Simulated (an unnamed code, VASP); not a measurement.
Two plane-wave programs on Zn3SnO3

```xyz
7
Lattice="4.6689 0.0512 -0.0392 0.3863 4.6604 -0.0096 2.0089 1.8315 4.5665" Properties=species:S:1:pos:R:3 pbc="T T T"
Zn    3.7009    2.2071    0.5361
Zn    3.6212    3.9507    2.4767
Zn    1.8749    4.1744    0.5496
Sn    1.3048    1.7822    2.7689
O     2.5681    4.9142    3.9695
O     5.0527    5.2947    1.5748
O     4.5219    2.8160    3.9506
```

Change from the starting cell: species swapped into the Si3P3Rh type (P1, No. 1).

Alike in both runs: functional PBE; k mesh 4 × 4 × 4; occupations gaussian, width 0.1 eV; no spin polarisation.

The unnamed code relaxed the structure, and its values are those at the end. VASP's run is a single point on that final structure, the one shown.

|  | VASP | unnamed code |
| --- | --- | --- |
| version | VASP 6.6.1 | unnamed code |
| potentials or method | VASP PAW PBE potentials, release 64 (Zn, Sn_d, O) | scalar-relativistic, plane waves, PAW |
| plane-wave cutoff (eV) | 520 | 420 |
| valence electrons in the cell | 68 | 68 |

|  | VASP | unnamed code | unnamed code less VASP |
| --- | --- | --- | --- |
| gap on the k mesh at the Fermi level (eV) | 0.25 | 0.25 | +0.002 |
| least direct gap on the mesh (eV) | 0.25 | 0.25 | +0.002 |
| pressure (GPa) | 0.4 | 0.0 | -0.41 |
| rms of the force components (eV/Å) | 0.029 | 0.012 | -0.0173 |

Cost of the runs:

- unnamed code: 118 s of wall time on 1 thread of an Intel Xeon at 2.5 GHz (Skylake/Cascade Lake), started by `dft run input.yaml --threads 1 --pin off --max-ram 2560MiB --backend cpu --events-out ev --progress --plain --runs-dir out`.

Each time is that of a single run on a host shared with other jobs, which can slow it. The unnamed code's time covers its whole relaxation, of 5 steps. The unnamed code was a development build.
